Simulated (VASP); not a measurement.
Set up this calculation in VASP 6.6.1, as the native input.

```yaml
Task: single point
Functional: PBE
Potentials_or_basis: VASP PAW PBE potentials, release 64 (Rb_sv, Se, I)
Cutoff: 500 eV
k_mesh: 4 × 4 × 2
Occupations: gaussian, width 0.1 eV
Spin: no spin polarisation
Dipole_correction: no
Further_INCAR_settings: ALGO = Normal; EDIFF = 1e-06; NBANDS = 30
```

The structure of Rb2Se3I lies in POSCAR:

```
Rb2Se3I
1.0
    4.8512703195      0.0000000000      0.0000000000
    0.0000000000      4.8238178940      0.0000000000
    0.0000000000      0.0000000000     10.4457895369
Rb Se I
2 3 1
Direct
    0.0000000000      0.0000000000      0.0453444167
    0.0000000000      0.5000000000      0.4941190013
    0.5000000000      0.5000000000      0.8241478173
    0.5000000000      0.5000000000      0.0476496885
    0.5000000000      0.0000000000      0.7419313528
    0.5000000000      0.0000000000      0.3468077536
```

The cell was generated, and may not be a known phase.

The input as run:

INCAR

```
SYSTEM = Rb2Se3I
PREC = Accurate
ENCUT = 500
EDIFF = 1E-6
ISMEAR = 0
SIGMA = 0.1
LREAL = .FALSE.
LASPH = .TRUE.
NELM = 120
ALGO = Normal
ISIF = 2
LWAVE = .FALSE.
LCHARG = .FALSE.
GGA = PE
NBANDS = 30
GGA_COMPAT = .FALSE.
```

KPOINTS

```
Automatic mesh
0
G
  4 4 2
  0 0 0
```

Potentials or basis: VASP PAW PBE potentials, release 64 (Rb_sv, Se, I).

Command:

```console
$ cat potpaw_PBE.64/Rb_sv/POTCAR potpaw_PBE.64/Se/POTCAR potpaw_PBE.64/I/POTCAR > POTCAR
$ mpirun -np 1 vasp_std > vasp.out
```

It gave:

* Pressure: 0.1 GPa
* Largest force: 0.011 eV/Å
* Band gap on the k mesh: zero (an odd number of electrons rules out a gap without spin polarisation)

Caveat: spin-orbit coupling is left out, which moves the levels of the heavy elements; an odd number of electrons without spin polarisation forces a metal; a magnetic or distorted state may lie lower.

Wall time 66 s on 1 thread of Intel Xeon 8481C, on a shared host, peak memory 0.37 GiB.
